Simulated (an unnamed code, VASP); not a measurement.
Two plane-wave programs on Al4P4CO

INCAR

```
ALGO = Normal
DIPOL = 0.5 0.5 0.217
EDIFF = 1E-6
ENCUT = 520
GGA = PE
GGA_COMPAT = False
IDIPOL = 3
ISIF = 2
ISMEAR = 0
IVDW = 12
LASPH = True
LCHARG = False
LDIPOL = True
LREAL = False
LWAVE = False
NBANDS = 32
NELM = 120
NELMDL = -8
PREC = Accurate
SIGMA = 0.05
```

Contents of KPOINTS:

```
k-points
0
Gamma
  6 6 1
```

The input POSCAR:

```
Al4P4CO
1.0
    7.8537136616     -0.0000000001      0.0000000000
   -3.9268568308      6.8015155450      0.0000000000
    0.0000000000      0.0000000000     18.0017745678
Al P C O
4 4 1 1
Direct
    0.1666666667      0.3333333333      0.2222003161
    0.1666666667      0.8333333333      0.2222003161
    0.6666666667      0.3333333333      0.2222003161
    0.6666666667      0.8333333333      0.2222003161
    0.3333333333      0.1666666667      0.2222988935
    0.3333333333      0.6666666667      0.2222988935
    0.8333333333      0.1666666667      0.2222988935
    0.8333333333      0.6666666667      0.2222988935
    0.5000000000      0.0000000000      0.1644282339
    0.5000000000      0.0000000000      0.2288663256
```

Input for the unnamed code:

```yaml
crystal:
  lattice:
    - [7.8537136616, -1.0e-10, 0.0]
    - [-3.9268568308, 6.801515545, 0.0]
    - [0.0, 0.0, 18.0017745678]
  atoms:
    - { symbol: Al, position: [0.1666666667, 0.3333333333, 0.2222003161] }
    - { symbol: Al, position: [0.1666666667, 0.8333333333, 0.2222003161] }
    - { symbol: Al, position: [0.6666666667, 0.3333333333, 0.2222003161] }
    - { symbol: Al, position: [0.6666666667, 0.8333333333, 0.2222003161] }
    - { symbol: P, position: [0.3333333333, 0.1666666667, 0.2222988935] }
    - { symbol: P, position: [0.3333333333, 0.6666666667, 0.2222988935] }
    - { symbol: P, position: [0.8333333333, 0.1666666667, 0.2222988935] }
    - { symbol: P, position: [0.8333333333, 0.6666666667, 0.2222988935] }
    - { symbol: C, position: [0.5, 0.0, 0.1644282339] }
    - { symbol: O, position: [0.5, 0.0, 0.2288663256] }
basis:
  ecutwfc: 420
kpoints:
  mp_grid: { grid: [6, 6, 1] }
hamiltonian:
  xc: pbe
  dispersion: d3bj
scf:
  occupations: { method: gaussian, width: 0.05 }
output:
  forces: true
  eigenvalues: true
efield:
  axis: 3
  dipole_correction: true
  ramp_width: 0.04
```

Alike in both runs: task single point; functional PBE; dispersion D3(BJ); k mesh 6 × 6 × 1; occupations gaussian, width 0.05 eV; no spin polarisation.

|  | VASP | unnamed code |
| --- | --- | --- |
| version | VASP 6.6.1 | unnamed code |
| potentials or method | VASP PAW PBE potentials, release 64 (Al, P, C, O), cutoff 520 eV | scalar-relativistic, plane waves, PAW |
| valence electrons in the cell | 42 | 42 |

The unnamed code gave:

- gap on the k mesh at the Fermi level (eV): 1.48
- least direct gap on the mesh (eV): 1.65
- rms of the force components (eV/Å): 1.785

Problem. What did VASP give for the same quantities?

Solution. gap on the k mesh at the Fermi level (eV): 1.47; least direct gap on the mesh (eV): 1.64; rms of the force components (eV/Å): 1.968.

Atom by atom the forces differ by 0.213 eV/Å (rms over components).

Noted on VASP's run: the standard files for N, O and F lose accuracy on very short bonds.

How long it took:

|  | unnamed code | VASP |
| --- | --- | --- |
| wall time | 26 s | not given |
| run on | 1 thread | 1 core |
| processor | Arm Neoverse V1 | Intel Xeon 6975P-C (Granite Rapids) |
| launch command | `dft run input.yaml --threads 1 --pin off --max-ram 3072MiB --backend cpu --events-out ev --progress --plain --runs-dir out` | `mpirun -np 1 vasp_std > vasp.out` |

Each time is that of a single run on a host shared with other jobs, which can slow it. A time includes anything else that the run computed. The unnamed code was a development build. These times show the scale of the cost.
